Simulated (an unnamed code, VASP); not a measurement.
Hf2Pd2Se2Br2O3: VASP beside the unnamed code

```
Hf Pd Se Br O
1.0
     5.75899    0.00000    0.00000
    -2.87949    4.98743    0.00000
     0.00000    0.00000    8.52547
Hf Pd Se Br O
2 2 2 2 3
Direct
  0.33333 0.66667 0.54201
  0.66667 0.33333 0.54201
  0.33333 0.66667 0.12880
  0.66667 0.33333 0.12880
  0.33333 0.66667 0.85572
  0.66667 0.33333 0.85572
  0.00000 0.00000 0.13895
  0.00000 0.00000 0.65384
  0.50000 0.00000 0.42963
  0.00000 0.50000 0.42963
  0.50000 0.50000 0.42963
```

Alike in both runs: task relaxation of cell and atoms; functional PBE; k mesh 4 × 4 × 3; occupations fermi-dirac, width 0.05 eV; no spin polarisation.

```csv
,VASP,unnamed code
version,VASP 6.6.1,unnamed code
potentials or method,"VASP PAW PBE potentials, release 64 (Hf_pv, Pd, Se, Br, O)",unnamed-code PAW
plane-wave cutoff (eV),600,420
valence electrons in the cell,84,152
```

|  | VASP | unnamed code | unnamed code less VASP |
| --- | --- | --- | --- |
| gap on the k mesh at the Fermi level, each at its own relaxed structure (eV) | none | none | - |
| relaxed volume (Å³/atom) | 22.04 | 22.23 | +0.193 |
| relaxed length of the cell vector where the two differ most in proportion (Å) | 8.470 | 8.515 | +0.0451 |

A gap of «none» marks a metal or a gap that the smearing closes. VASP's potentials hold 84 valence electrons a cell and the unnamed code's 152, so a difference there can come from the potentials and not from the codes.

Spin-orbit coupling is off throughout. Noted on the unnamed code's run: the plane-wave basis is chosen anew once the cell has moved, so the energies of steps on either side of that aren't comparable.

Run times:

- unnamed code: 11 s of wall time on 8 threads of an Arm Neoverse V2, started by `dft run input.yaml --threads 8 --pin off --max-ram 20480MiB --backend cpu --events-out ev --progress --plain --runs-dir out`.

Each run was timed once on a host shared with other jobs, which can slow it. The unnamed code's time covers its whole relaxation, of 4 steps. The unnamed code was a development build. These times show the scale of the cost.
